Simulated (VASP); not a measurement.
Set up this calculation in VASP 6.6.1, as the native input.

```
Task                   : relaxation of cell and atoms
Functional             : PBEsol
Dispersion             : D3(BJ)
Potentials or basis    : VASP PAW PBE potentials, release 64 (O, Li_sv)
Cutoff                 : 750 eV
k mesh                 : 10 × 10 × 10
Occupations            : fermi-dirac, width 0.05 eV
Spin                   : no spin polarisation
Dipole correction      : no
Further INCAR settings : ALGO = Normal; EDIFF = 1e-07; IBRION = 2; EDIFFG = -0.01; NSW = 60; ISIF = 3
```

The structure of Li2O lies in POSCAR:

```
Li2O
1.0
    0.0000000000      2.3268543819      2.3268543819
    2.3268543819      0.0000000000      2.3268543819
    2.3268543819      2.3268543819      0.0000000000
O Li
1 2
Direct
    0.0000000000      0.0000000000      0.0000000000
    0.2500000000      0.2500000000      0.2500000000
    0.7500000000      0.7500000000      0.7500000000
```

One way to write it, as run:

INCAR

```
PREC = Accurate
ENCUT = 750
EDIFF = 1E-7
ISMEAR = -1
SIGMA = 0.05
LREAL = F
LASPH = T
NELM = 120
ALGO = Normal
ISIF = 3
LWAVE = F
LCHARG = F
GGA = PS
IVDW = 12
IBRION = 2
NSW = 60
EDIFFG = -0.01
GGA_COMPAT = F
NELMIN = 4
```

KPOINTS

```
regular mesh
0
Gamma
  10 10 10
```

Potentials or basis: VASP PAW PBE potentials, release 64 (O, Li_sv).

Run with:

```sh
$ cat potpaw_PBE.64/O/POTCAR potpaw_PBE.64/Li_sv/POTCAR > POTCAR
$ mpirun -np 1 vasp_std > vasp.out
```

Results of the run:

```
Relaxed volume                         : 7.60 Å³/atom
Relaxed cell                           : a = 3.183 Å, b = 3.183 Å, c = 3.183 Å, α = 60.00°, β = 60.00°, γ = 60.00°
Space group after relaxing (to 0.05 Å) : Fm-3m (No. 225)
Energy gained by relaxing              : 21.1 meV/atom
Ionic steps                            : 4
Pressure after relaxing                : 0.0 GPa
Band gap on the k mesh                 : 4.96 eV, indirect (least direct gap 5.74 eV)
Dispersion energy per atom             : -0.239 eV
```

Caveat: the PAW data sets were made with another functional, which shifts forces and pressure a little.

Wall time 55 s on 1 thread of Intel Xeon 6975P-C, on a shared host, peak memory 0.18 GiB.
